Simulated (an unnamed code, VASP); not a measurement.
**Ir3C: VASP beside the unnamed code**

The input INCAR:

```
SYSTEM = Ir3C
PREC = Accurate ; ENCUT = 520
EDIFF = 1E-6 ; ISMEAR = 0
SIGMA = 0.1 ; LREAL = .False.
LASPH = .True. ; NELM = 200
ALGO = Normal ; ISIF = 2
LWAVE = .False. ; LCHARG = .False.
ISPIN = 2 ; MAGMOM = 0 0 0 2
LORBIT = 11 ; LMAXMIX = 4
LDIPOL = .True. ; IDIPOL = 3
DIPOL = 0.5 0.5 0.326 ; GGA = CA
NBANDS = 40 ; GGA_COMPAT = .False.
NELMDL = -8
```

The input KPOINTS:

```
regular mesh
0
Gamma
  12 12 1
  0 0 0
```

Contents of POSCAR:

```
Ir3C
1.0
    2.6946510889      0.0000000000      0.0000000000
   -1.3473255444      2.3336362973      0.0000000000
    0.0000000000      0.0000000000     21.2769546740
Ir C
3 1
Direct
    0.6666666667      0.3333333333      0.1879968286
    0.3333333333      0.6666666667      0.2885049938
    0.0000000000      0.0000000000      0.3890103072
    0.6666666667     -0.6666666667      0.4392994588
```

Input for the unnamed code:

```yaml
crystal:
  lattice:
    - [2.6946510889, 0.0, 0.0]
    - [-1.3473255444, 2.3336362973, 0.0]
    - [0.0, 0.0, 21.276954674]
  atoms:
    - { symbol: Ir, position: [0.6666666667, 0.3333333333, 0.1879968286] }
    - { symbol: Ir, position: [0.3333333333, 0.6666666667, 0.2885049938] }
    - { symbol: Ir, position: [0.0, 0.0, 0.3890103072] }
    - { symbol: C, position: [0.6666666667, -0.6666666667, 0.4392994588], spin: 2.0 }
basis:
  ecutwfc: 420
kpoints:
  mp_grid: { grid: [12, 12, 1] }
hamiltonian:
  xc: lda
  pseudopotentials: { kind: paw, paw: { folder: soft_1 } }
scf:
  occupations: { method: gaussian, width: 0.1 }
output:
  forces: true
  eigenvalues: true
  populations: true
magnetization:
  spin_polarized: true
efield:
  axis: 3
  dipole_correction: true
  ramp_width: 0.04
```

Alike in both runs: task single point; functional LDA; k mesh 12 × 12 × 1; occupations gaussian, width 0.1 eV; collinear spin.

```csv
,VASP,unnamed code
version,VASP 6.6.1,unnamed code
potentials or method,"VASP PAW LDA potentials, release 64 (Ir_sv_GW, C)","scalar-relativistic, plane waves, PAW"
plane-wave cutoff (eV),520,420
valence electrons in the cell,55,55
```

```tsv
	VASP	unnamed code	unnamed code less VASP
gap on the k mesh at the Fermi level (eV)	none	none	-
rms of the force components (eV/Å)	1.045	1.025	-0.0191
net moment per atom (μB)	0.00	0.00	0.000
```

The unnamed code warns that its potentials were made for another functional, while VASP's fit it. LDA's correlation is that of Perdew and Zunger in VASP and of Perdew and Wang (1992) in the unnamed code. Atom by atom the forces differ by 0.058 eV/Å (rms over components). A gap of «none» marks a metal or a gap that the smearing closes. The unnamed code's warnings: seeded moment not kept.

Spin-orbit coupling is off throughout.

How long it took:

|  | VASP | unnamed code |
| --- | --- | --- |
| wall time | not given | 30 s |
| run on | 1 core | 1 thread |
| processor | AMD EPYC 7R43 (Zen 3) | Arm Neoverse V1 |
| launch command | `mpirun -np 1 vasp_std > vasp.out` | `dft run input.yaml --threads 1 --pin off --max-ram 3072MiB --backend cpu --events-out ev --progress --plain --runs-dir out` |

Each time is that of a single run on a shared host, so it is rough. A run may also have computed things that aren't shown. The unnamed code was a development build.
